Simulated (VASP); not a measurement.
**Cl: single point with PBE**

The system is Cl.

```xyz
4
Lattice="3.1450 -2.2500 0.0000 3.1450 2.2500 0.0000 0.0000 0.0000 8.2100" Properties=species:S:1:pos:R:3 pbc="T T T"
Cl    3.1450    0.5850    3.2840
Cl    3.1450    1.6650    7.3890
Cl    3.1450   -0.5850    4.9260
Cl    3.1450   -1.6650    0.8210
```

- Program: VASP 6.6.1
- Task: single point
- Functional: PBE
- Potentials or basis: VASP PAW PBE potentials, release 64 (Cl)
- Cutoff: 520 eV
- k mesh: 7 × 7 × 4
- Occupations: gaussian, width 0.019 eV
- Spin: no spin polarisation
- Dipole correction: no
- Further INCAR settings: ALGO = Normal; EDIFF = 1e-06; NBANDS = 22

```yaml
Pressure: 0.3 GPa
Largest_force: 0.175 eV/Å
Band_gap_on_the_k_mesh: 2.54 eV (least direct gap 2.59 eV)
```

Forces in eV/Å, atoms in the order of the input:
```
Cl   0.000 -0.160  0.070
Cl   0.000  0.160  0.070
Cl   0.000  0.160 -0.070
Cl   0.000 -0.160 -0.070
```

Stress tensor (GPa, compression positive):
```
 1.20  0.00  0.00
 0.00  0.08  0.00
 0.00  0.00 -0.42
```

Levels at points of the mesh, in eV from the valence-band top:
| k point | band 10 | band 11 | band 12 | band 13 | band 14 | band 15 | band 16 | band 17 | band 18 | band 19 |
| --- | --- | --- | --- | --- | --- | --- | --- | --- | --- | --- |
| (0.00, 0.00, 0.00) | -2.14 | -0.69 | -0.40 | -0.14 | -0.05 | 2.54 | 3.11 | 6.94 | 7.61 | 8.88 |
| (0.00, 0.00, 0.50) | -2.14 | -0.64 | -0.64 | -0.10 | -0.10 | 2.74 | 2.74 | 7.51 | 7.51 | 9.70 |

Wall time 110 s on 1 thread of Intel Xeon 8259CL (shared host), peak memory 0.26 GiB.

Caveat: this functional lacks dispersion, which holds the molecules together, so the pressure and a relaxed volume are unreliable. As with any semilocal functional, this PBE gap is likely too small.
